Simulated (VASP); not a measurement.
# AcSe (Fm-3m) in VASP: further runs, part 2 of 2

VASP 6.6.1. Earlier steps stand in the parts before.

### Step 5. Single point, PBEsol

This run uses another cell than the first one, of 30.25 Å³/atom.

The input, INCAR:

```
ALGO = Normal
EDIFF = 1E-6
ENCUT = 500
GGA = PS
GGA_COMPAT = F
ISIF = 2
ISMEAR = 0
LASPH = T
LCHARG = T
LELF = T
LMAXMIX = 6
LREAL = F
LVHAR = T
LWAVE = F
NBANDS = 16
NELM = 200
PREC = Accurate
SIGMA = 0.05
```

The input, KPOINTS:

```
k-points
0
Gamma
  8 8 8
```

The input, POSCAR:

```
AcSe
1.0
    0.0000000000      3.1157651789      3.1157651789
    3.1157651789      0.0000000000      3.1157651789
    3.1157651789      3.1157651789      0.0000000000
Ac Se
1 1
Direct
    0.5000000000      0.5000000000      0.5000000000
    0.0000000000      0.0000000000      0.0000000000
```

Launch:

```
cat potpaw_PBE.64/Ac/POTCAR potpaw_PBE.64/Se/POTCAR > POTCAR
mpirun -np 1 vasp_std > vasp.out
```

It took 14 s on 1 thread of Intel Xeon 6975P-C (Granite Rapids), shared host; peak memory 0.2 GiB.

It converged, with:

```
Free energy            : -12.1626 eV
Pressure               : 0.0 GPa
Band gap on the k mesh : zero (an odd number of electrons rules out a gap without spin polarisation)
```

Levels at points of the mesh, in eV from the Fermi level:
| k point | band 7 | band 8 | band 9 | band 10 | band 11 | band 12 |
| --- | --- | --- | --- | --- | --- | --- |
| (0.00, 0.00, 0.00) | -3.21 | -3.21 | -0.10 | 0.16 | 0.16 | 0.16 |
| (0.50, 0.00, 0.00) | -4.60 | -4.60 | 1.60 | 2.68 | 3.21 | 3.21 |
| (0.50, 0.50, 0.00) | -3.22 | -3.22 | -1.87 | 2.58 | 2.73 | 3.68 |

Caveat: the PAW data sets were made with another functional, which shifts forces and pressure a little; spin-orbit coupling is left out, which moves the levels of the heavy elements; an odd number of electrons without spin polarisation forces a metal; a magnetic or distorted state may lie lower.

### Step 6. Single point, PBEsol+D3(BJ)

This run uses another cell than the first one, of 30.25 Å³/atom.

The input, INCAR:

```
SYSTEM = AcSe
PREC = Accurate ; ENCUT = 500
EDIFF = 1E-6 ; ISMEAR = 0
SIGMA = 0.05 ; LREAL = .FALSE.
LASPH = .TRUE. ; NELM = 200
ALGO = Normal ; ISIF = 2
LWAVE = .FALSE. ; LCHARG = .TRUE.
GGA = PS ; IVDW = 12
LELF = .TRUE. ; LVHAR = .TRUE.
NBANDS = 16 ; GGA_COMPAT = .FALSE.
LMAXMIX = 6
```

The input, KPOINTS:

```
Automatic mesh
0
G
  8 8 8
  0 0 0
```

POSCAR is that of step 5.

Potentials or basis: VASP PAW PBE potentials, release 64 (Ac, Se).

Launch:

```
cat potpaw_PBE.64/Ac/POTCAR potpaw_PBE.64/Se/POTCAR > POTCAR
mpirun -np 1 vasp_std > vasp.out
```

OUTCAR:

```text
SYSTEM = AcSe
   PREC = Accurate
   ENCUT = 500
   EDIFF = 1E-6
   ISMEAR = 0
   LREAL = .FALSE.
   LASPH = .TRUE.
   NELM = 200
   ISIF = 2
   GGA = PS
   IVDW = 12
 IVDW          = 12

 ion  position               nearest neighbor table
   1  0.500  0.500  0.500-   2 3.12   2 3.12   2 3.12   2 3.12   2 3.12   2 3.12
   2  0.000  0.000  0.000-   1 3.12   1 3.12   1 3.12   1 3.12   1 3.12   1 3.12

  LATTYP: Found a face centered cubic cell.
 ALAT       =     6.2315303578

  Lattice vectors:

 A1 = (   0.0000000000,   3.1157651789,   3.1157651789)
 A2 = (   3.1157651789,   0.0000000000,   3.1157651789)
 A3 = (   3.1157651789,   3.1157651789,   0.0000000000)

[... 640 lines left out ...]

 Edisp (eV)   -0.91842

 E8    (eV) :    -0.6697

  FORCE on cell =-STRESS in cart. coord.  units (eV):
  Direction    XX          YY          ZZ          XY          YZ          ZX
  --------------------------------------------------------------------------------------
  -------------------------------------------------------------------------------------
  Total      -0.94625    -0.94625    -0.94625    -0.00000    -0.00000    -0.00000
  in kB     -25.06073   -25.06073   -25.06073    -0.00000    -0.00000    -0.00000
  external pressure =      -25.06 kB  Pullay stress =        0.00 kB

 VOLUME and BASIS-vectors are now :
 -----------------------------------------------------------------------------
  energy-cutoff  :      500.00
  volume of cell :       60.50
      direct lattice vectors                 reciprocal lattice vectors
     0.000000000  3.115765179  3.115765179    -0.160474224  0.160474224  0.160474224
     3.115765179  0.000000000  3.115765179     0.160474224 -0.160474224  0.160474224
     3.115765179  3.115765179  0.000000000     0.160474224  0.160474224 -0.160474224

 POSITION                                       TOTAL-FORCE (eV/Angst)
 -----------------------------------------------------------------------------------
      3.11577      3.11577      3.11577         0.000000      0.000000      0.000000
      0.00000      0.00000      0.00000        -0.000000     -0.000000     -0.000000
 -----------------------------------------------------------------------------------
    total drift:                                0.000000     -0.000000     -0.000000

  FREE ENERGIE OF THE ION-ELECTRON SYSTEM (eV)
  ---------------------------------------------------
  free  energy   TOTEN  =       -13.0810524333 eV

  energy  without entropy=      -13.0791552612  energy(sigma->0) =      -13.08010385
```

Wall time 12 s (1 thread of Intel Xeon 6975P-C (Granite Rapids), shared host); peak memory 0.2 GiB.

Results:

* Free energy: -13.0811 eV
* Pressure: -2.5 GPa
* Band gap on the k mesh: zero (an odd number of electrons rules out a gap without spin polarisation)
* Dispersion energy per atom: -0.459 eV

Levels at points of the mesh, in eV from the Fermi level:
```tsv
k point	band 5	band 6	band 7	band 8	band 9	band 10	band 11	band 12	band 13	band 14
(0.00, 0.00, 0.00)	-14.31	-3.21	-3.21	-3.21	-0.10	0.16	0.16	0.16	1.30	1.30
(0.50, 0.00, 0.00)	-12.57	-5.92	-4.60	-4.60	1.60	2.68	3.21	3.21	3.26	3.26
(0.50, 0.50, 0.00)	-14.11	-3.52	-3.22	-3.22	-1.87	2.58	2.73	3.68	4.11	4.36
```

Caveat: the PAW data sets were made with another functional, which shifts forces and pressure a little; spin-orbit coupling is left out, which moves the levels of the heavy elements; an odd number of electrons without spin polarisation forces a metal; a magnetic or distorted state may lie lower.

### Step 7. Overview

```csv
level,cell,k mesh,gap on the mesh (eV),pressure (GPa)
PBEsol,"a = 4.760 Å, angles 60.0°, 2 atoms",6 × 6 × 6,none,-9.3
PBEsol,"a = 4.347 Å, angles 60.0°, 2 atoms",8 × 8 × 8,none,3.2
PBEsol,"a = 4.377 Å, angles 60.0°, 2 atoms",8 × 8 × 8,none,1.5
PBEsol,"a = 4.406 Å, angles 60.0°, 2 atoms",8 × 8 × 8,none,0.0
PBEsol+D3(BJ),"a = 4.406 Å, angles 60.0°, 2 atoms",8 × 8 × 8,none,-2.5
```

Alike in all rows: task single point; potentials or basis VASP PAW PBE potentials, release 64 (Ac, Se); no spin polarisation; cutoff (eV) 500; smearing gaussian 0.05 eV.

Caveats: the PAW data sets were made with another functional, which shifts forces and pressure a little; spin-orbit coupling is left out, which moves the levels of the heavy elements; an odd number of electrons without spin polarisation forces a metal; a magnetic or distorted state may lie lower; the cell stands under tension (at least some runs); the cell stands under pressure (at least some runs).

Total energies depend on the potentials used, so only differences within one code and one set of settings carry meaning.
